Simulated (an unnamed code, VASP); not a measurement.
# One calculation of WS2, two programs

```
S W
1.0
     3.22300    0.00000    0.00000
    -1.61150    2.79120    0.00000
     0.00000    0.00000   32.29109
S W
2 1
Direct
  0.33333 0.66667 0.44739
  0.33333 0.66667 0.55262
  0.66667 0.33333 0.50001
```

Alike in both runs: task single point; functional PBE; dispersion D3(BJ); k mesh 12 × 12 × 1; occupations gaussian, width 0.02 eV; no spin polarisation.

|  | VASP | unnamed code |
| --- | --- | --- |
| version | VASP 6.6.1 | unnamed code |
| potentials or method | VASP PAW PBE potentials, release 64 (S, W_sv) | scalar-relativistic, plane waves, PAW |
| plane-wave cutoff (eV) | 520 | 420 |
| valence electrons in the cell | 26 | 26 |

The unnamed code gave:

* gap on the k mesh at the Fermi level (eV): 1.56
* least direct gap on the mesh (eV): 1.94
* rms of the force components (eV/Å): 1.106

Q: Which values does VASP return?

A: gap on the k mesh at the Fermi level (eV): 1.56; least direct gap on the mesh (eV): 1.95; rms of the force components (eV/Å): 1.105.

Spin-orbit coupling is off throughout.

Cost of the runs:

|  | VASP | unnamed code |
| --- | --- | --- |
| wall time | not given | 11 s |
| run on | 1 core | 1 thread |
| processor | AMD EPYC 7R13 (Zen 3) | Arm Neoverse V2 |
| launch command | `mpirun -np 1 vasp_std > vasp.out` | `dft run input.yaml --threads 1 --pin off --max-ram 3072MiB --backend cpu --events-out ev --progress --plain --runs-dir out` |

Each time is that of a single run on a host shared with other jobs, which can slow it. A time includes anything else that the run computed. The unnamed code was a development build.
